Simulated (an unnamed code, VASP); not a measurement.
NbRu: VASP beside the unnamed code

Contents of INCAR:

```
  PREC = Accurate
  ENCUT = 600
  EDIFF = 1E-6
  ISMEAR = -1
  SIGMA = 0.15
  LREAL = F
  LASPH = T
  NELM = 100
  ALGO = Normal
  ISIF = 3
  LWAVE = F
  LCHARG = F
  GGA = CA
  IBRION = 2
  NSW = 80
  EDIFFG = -0.001
```

KPOINTS

```
Automatic mesh
0
Gamma
  14 14 14
```

File POSCAR:

```
NbRu
1.0
    3.1193899026      0.0000000000      0.0000000000
    0.0000000000      3.1193899026      0.0000000000
    0.0000000000      0.0000000000      3.1193899026
Nb Ru
1 1
Direct
    0.0000000000      0.0000000000      0.0000000000
    0.5000000000      0.5000000000      0.5000000000
```

Input for the unnamed code:

```yaml
crystal:
  lattice:
    - [3.1193899026, 0.0, 0.0]
    - [0.0, 3.1193899026, 0.0]
    - [0.0, 0.0, 3.1193899026]
  atoms:
    - { symbol: Nb, position: [0.0, 0.0, 0.0] }
    - { symbol: Ru, position: [0.5, 0.5, 0.5] }
basis:
  ecutwfc: 420
kpoints:
  mp_grid: { grid: [14, 14, 14] }
hamiltonian:
  xc: lda
scf:
  occupations: { method: fermi_dirac, width: 0.15 }
output:
  forces: true
  stress: true
  eigenvalues: true
relax:
  adjacent_minimum: "off"
  f_tol: 0.001
  max_steps: 60
  cell: { stress_tol: 0.01 }
```

Alike in both runs: task relaxation of cell and atoms; functional LDA; k mesh 14 × 14 × 14; occupations fermi-dirac, width 0.15 eV; no spin polarisation.

|  | VASP | unnamed code |
| --- | --- | --- |
| version | VASP 6.6.1 | unnamed code |
| potentials or method | VASP PAW LDA potentials, release 64 (Nb_sv, Ru_pv) | scalar-relativistic, plane waves, PAW |
| plane-wave cutoff (eV) | 600 | 420 |
| valence electrons in the cell | 27 | 29 |

```csv
,VASP,unnamed code,unnamed code less VASP
"gap on the k mesh at the Fermi level, each at its own relaxed structure (eV)",none,none,-
relaxed volume (Å³/atom),15.23,15.22,-0.016
relaxed length of the cell vector where the two differ most in proportion (Å),3.123,3.122,-0.0011
```

LDA's correlation is that of Perdew and Zunger in VASP and of Perdew and Wang (1992) in the unnamed code. A gap of «none» marks a metal or a gap that the smearing closes. VASP's potentials hold 27 valence electrons a cell and the unnamed code's 29, so a difference there can come from the potentials and not from the codes.

How long it took:

|  | VASP | unnamed code |
| --- | --- | --- |
| wall time | not given | 30 s |
| run on | 1 core | 1 thread |
| processor | Intel Xeon 6975P-C (Granite Rapids) | Arm Neoverse N1 |
| launch command | `mpirun -np 1 vasp_std > vasp.out` | `dft run input.yaml --threads 1 --pin off --max-ram 2560MiB --backend cpu --events-out ev --progress --plain --runs-dir out` |

Each run was timed once on a shared host, so it is rough. The unnamed code's time covers its whole relaxation, of 4 steps. The unnamed code was a development build. These times show the scale of the cost.
